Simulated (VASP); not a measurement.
A run of VASP 6.6.1 is set up as follows.

File POSCAR:

```
MgH2N2
1.0
    3.1579130000      0.0000000000      0.0000000000
   -1.5789560000      2.7348350000      0.0000000000
    0.0000000000      0.0000000000      4.7940490000
Mg N H
1 2 2
Direct
    0.0000000000      0.0000000000      0.0000000000
    0.3333000000      0.6667000000      0.7813000000
    0.6667000000      0.3333000000      0.2187000000
    0.3616000000      0.6384000000      0.5839000000
    0.6384000000      0.3616000000      0.4161000000
```

The input INCAR.step1:

```
PREC = Accurate
ENCUT = 660
ISMEAR = 1
SIGMA = 0.005
LREAL = F
LASPH = T
NELM = 120
NBANDS = 15
GGA = PE
ALGO = Normal
EDIFF = 1E-5
LWAVE = T
LCHARG = F
GGA_COMPAT = F
```

The input INCAR.step2:

```
PREC = Accurate
ENCUT = 660
EDIFF = 1E-6
ISMEAR = 1
SIGMA = 0.005
LREAL = F
LASPH = T
NELM = 120
ALGO = Normal
ISIF = 2
LWAVE = F
LCHARG = F
METAGGA = R2SCAN
LMIXTAU = T
NBANDS = 15
ISTART = 1
GGA_COMPAT = F
```

File KPOINTS:

```
regular mesh
0
Gamma
  7 7 4
```

Potentials or basis: VASP PAW PBE potentials, release 64 (Mg, N, H).

Launch:

```console
$ cat potpaw_PBE.64/Mg/POTCAR potpaw_PBE.64/N/POTCAR potpaw_PBE.64/H/POTCAR > POTCAR
$ cp INCAR.step1 INCAR
$ mpirun -np 1 vasp_std > vasp.out
$ cp INCAR.step2 INCAR
$ mpirun -np 1 vasp_std > vasp.out
```

Q: Estimate the band gap on the k mesh.

A: Zero (bands 7 and 8 overlap by 1.66 eV).

Q: Estimate the pressure.

A: 14.3 GPa.

Forces on the atoms (eV/Å):
```
Mg   0.000  0.000  0.000
N   -0.376  0.217  2.174
N    0.376 -0.217 -2.174
H    0.220 -0.127 -3.245
H   -0.220  0.127  3.245
```

Caveat: the stress differs along the axes, from 3 to 36 GPa; the PAW data sets were made with another functional, which shifts forces and pressure a little.

Run time: the r2SCAN single point behind this (5 atoms in its input) took 2.7 min on one MPI rank of Intel Xeon (Emerald Rapids). The host was shared with other jobs.
